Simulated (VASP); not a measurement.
# Sn: relaxation of cell and atoms with r2SCAN

Sn:

```
CELL_PARAMETERS angstrom
0.00000 3.10666 3.10666
3.10666 0.00000 3.10666
3.10666 3.10666 0.00000
ATOMIC_POSITIONS crystal
Sn 0.00000 0.00000 0.00000
Sn 0.25000 0.25000 0.25000
```

This isn't the form of Sn at room conditions, which is tetragonal (white tin).

- Program: VASP 6.6.1
- Task: relaxation of cell and atoms
- Functional: r2SCAN
- Potentials or basis: VASP PAW PBE potentials, release 64 (Sn_d)
- Cutoff: 600 eV
- k mesh: 12 × 12 × 12
- Occupations: gaussian, width 0.1 eV
- Spin: no spin polarisation
- Target pressure: 10 GPa
- Dipole correction: no
- Further INCAR settings: ALGO = Normal; EDIFF = 1e-07; IBRION = 2; EDIFFG = -0.008; NSW = 70; ISIF = 3

| Item | Value |
| --- | --- |
| Relaxed volume | 30.21 Å³/atom |
| Relaxed cell | a = 4.404 Å, b = 4.404 Å, c = 4.404 Å, α = 60.00°, β = 60.00°, γ = 60.00° |
| Space group after relaxing (to 0.1 Å) | Fd-3m (No. 227) |
| Energy change on relaxing (the run minimises the enthalpy) | -14.3 meV/atom |
| Ionic steps | 3 |
| Pressure after relaxing | 10.0 GPa |
| Band gap on the k mesh | 0.43 eV (least direct gap 0.58 eV) |

Step by step:
| step | energy change (eV) | largest force (eV/Å) | pressure (GPa) | volume (Å³) |
| --- | --- | --- | --- | --- |
| 1 | 0.0000 | 0.0000 | 10.66 | 59.97 |
| 2 | -0.0665 | 0.0000 | 9.11 | 61.05 |
| 3 | -0.0287 | 0.0000 | 9.99 | 60.41 |

Final structure:
```cif
data_structure
_symmetry_space_group_name_H-M 'P 1'
_symmetry_Int_Tables_number 1
_cell_length_a 4.4043
_cell_length_b 4.4043
_cell_length_c 4.4043
_cell_angle_alpha 60.000
_cell_angle_beta 60.000
_cell_angle_gamma 60.000
_cell_volume 60.41
loop_
_atom_site_label
_atom_site_type_symbol
_atom_site_fract_x
_atom_site_fract_y
_atom_site_fract_z
_atom_site_occupancy
Sn1 Sn 0.00000 0.00000 0.00000 1
Sn2 Sn 0.25000 0.25000 0.25000 1
```

Levels at points of the mesh, in eV from the valence-band top:
```csv
k point,band 11,band 12,band 13,band 14,band 15,band 16,band 17,band 18
"(0.00, 0.00, 0.00)",-12.07,0.00,0.00,0.00,0.58,2.20,2.20,2.20
"(0.50, 0.00, 0.00)",-10.07,-7.18,-1.49,-1.49,0.43,3.38,3.38,5.84
"(0.50, 0.50, 0.00)",-8.36,-8.36,-3.14,-3.14,0.75,0.75,8.99,8.99
```

It used 510 s of CPU time on 1 thread of Intel Xeon 8259CL (shared host).

Caveat: the cell is relaxed towards a set pressure, so the run minimises the enthalpy, not the energy; the PAW data sets were made with another functional, which shifts forces and pressure a little; spin-orbit coupling is left out, which moves the levels of the heavy elements. A k mesh can miss the band edges.
